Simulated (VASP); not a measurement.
# Tl2InI6: single point with PBE

The system is Tl2InI6.

```
CELL_PARAMETERS angstrom
0.00000 5.59070 5.59070
5.59070 0.00000 5.59070
5.59070 5.59070 0.00000
ATOMIC_POSITIONS crystal
In 0.00000 0.00000 0.00000
Tl 0.25000 0.25000 0.25000
Tl 0.75000 0.75000 0.75000
I 0.76000 0.24000 0.24000
I 0.24000 0.76000 0.24000
I 0.24000 0.76000 0.76000
I 0.76000 0.24000 0.76000
I 0.24000 0.24000 0.76000
I 0.76000 0.76000 0.24000
```

```yaml
Program: VASP 6.6.1
Task: single point
Functional: PBE
Potentials_or_basis: VASP PAW PBE potentials, release 64 (In_d, Tl_d, I)
Cutoff: 500 eV
k_mesh: 5 × 5 × 5
Occupations: gaussian, width 0.0699 eV
Spin: no spin polarisation
Dipole_correction: no
Further_INCAR_settings: ALGO = Normal; EDIFF = 1e-06; NBANDS = 50
```

```json
{"Pressure": "5.0 GPa", "Largest force": "2.102 eV/Å", "Band gap on the k mesh": "zero (an odd number of electrons rules out a gap without spin polarisation)"}
```

Forces on the atoms (eV/Å):
```
In   0.000  0.000  0.000
Tl   0.000  0.000  0.000
Tl   0.000  0.000  0.000
I    2.102  0.000  0.000
I    0.000  2.102  0.000
I   -2.102  0.000  0.000
I    0.000 -2.102  0.000
I    0.000  0.000  2.102
I    0.000  0.000 -2.102
```

Levels at points of the mesh, in eV from the Fermi level:
```csv
k point,band 37,band 38,band 39,band 40,band 41,band 42,band 43,band 44
"(0.00, 0.00, 0.00)",-0.11,-0.11,0.14,0.14,0.14,2.05,4.47,4.47
```

Run time: 5.1 min on 1 thread of Intel(R) Xeon(R) Processor (Emerald Rapids), with other jobs on the host, peak memory 0.58 GiB.

Caveat: the cell stands under pressure; spin-orbit coupling is left out, which moves the levels of the heavy elements; an odd number of electrons without spin polarisation forces a metal; a magnetic or distorted state may lie lower.
